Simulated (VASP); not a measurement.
The system is Na.

```
CELL_PARAMETERS angstrom
-2.14100 2.14100 2.14100
2.14100 -2.14100 2.14100
2.14100 2.14100 -2.14100
ATOMIC_POSITIONS crystal
Na 0.00000 0.00000 0.00000
```

| Item | Value |
| --- | --- |
| Program | VASP 6.6.1 |
| Task | relaxation of cell and atoms |
| Functional | LDA |
| Potentials or basis | VASP PAW LDA potentials, release 64 (Na_pv) |
| Cutoff | 600 eV |
| k mesh | 16 × 16 × 16 |
| Occupations | fermi-dirac, width 0.1 eV |
| Spin | no spin polarisation |

At the start: pressure -1.1 GPa; volume 39.26 Å³/atom.

Problem. Where does the relaxation end?

Solution. Over 4 steps the energy falls by 23.8 meV/atom and the volume is 33.22 Å³/atom (-15.4 %); space group Im-3m (No. 229, to 0.1 Å) before and after.

Step by step:
| step | energy change (eV) | largest force (eV/Å) | pressure (GPa) | volume (Å³) |
| --- | --- | --- | --- | --- |
| 1 | 0.0000 | 0.0000 | -1.11 | 39.26 |
| 2 | -0.0097 | 0.0000 | -0.93 | 37.73 |
| 3 | -0.0238 | 0.0000 | -0.04 | 33.39 |
| 4 | -0.0238 | 0.0000 | 0.00 | 33.22 |

Final structure:
```xyz
1
Lattice="-2.0251 2.0251 2.0251 2.0251 -2.0251 2.0251 2.0251 2.0251 -2.0251" Properties=species:S:1:pos:R:3 pbc="T T T"
Na    4.0502    0.0000    0.0000
```

Caveat: the volume moved by over 15 % at a fixed basis, so the end points are rough.

Time and hardware: the LDA cell relaxation behind this took 1.7 min on one MPI rank of virtual AMD Turin. Command: `mpirun -np 1 vasp_std > vasp.out`. The host was shared with other jobs.
